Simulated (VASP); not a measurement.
A run of VASP 6.6.1 is set up as follows.

File INCAR:

```
SYSTEM = ZnO
  AGGAC = 1.0
  AGGAX = 1.0
  ALDAC = 0.0
  ALDAX = 1.0
  ALGO = Normal
  EDIFF = 1E-6
  ENCUT = 1340
  GGA = B5
  GGA_COMPAT = .FALSE.
  ISIF = 2
  ISMEAR = -1
  IVDW = 12
  LASPH = .TRUE.
  LCHARG = .FALSE.
  LREAL = .FALSE.
  LWAVE = .FALSE.
  NBANDS = 26
  NELM = 120
  PREC = Accurate
  SIGMA = 0.05
  VDW_A1 = 0.4298
  VDW_A2 = 4.2359
  VDW_S6 = 1.0
  VDW_S8 = 2.6996
```

KPOINTS

```
k-points
0
G
  9 9 5
  0 0 0
```

File POSCAR:

```
ZnO
1.0
    3.2274999067      0.0000000000      0.0000000000
   -1.6137499533      2.7950969099      0.0000000000
    0.0000000000      0.0000000000      5.1707703030
Zn O
2 2
Direct
    0.6666666667      0.3333333333      0.0000000000
    0.3333333333      0.6666666667      0.5000000000
    0.3333333333      0.6666666667      0.8790100000
    0.6666666667      0.3333333333      0.3790100000
```

Potentials or basis: VASP PAW PBE potentials, release 64 (Zn, O_h).

The run is started by

```console
$ cat potpaw_PBE.64/Zn/POTCAR potpaw_PBE.64/O_h/POTCAR > POTCAR
$ mpirun -np 1 vasp_std > vasp.out
```

(1) Estimate the pressure.

(2) Estimate the band gap on the k mesh.

(3) Predict the dispersion energy per atom.

(4) Estimate the largest force.

Results:

(1) 6.9 GPa.

(2) 1.00 eV.

(3) -0.490 eV.

(4) 0.076 eV/Å.

Caveat: the cell stands under pressure; the PAW data sets were made with another functional, which shifts forces and pressure a little.

Cost: the BLYP+D3(BJ) single point behind this (4 atoms in its input) took 2.6 min of wall time on one MPI rank of AMD EPYC 7R13 (Zen 3). The host was shared, so the time is rough.
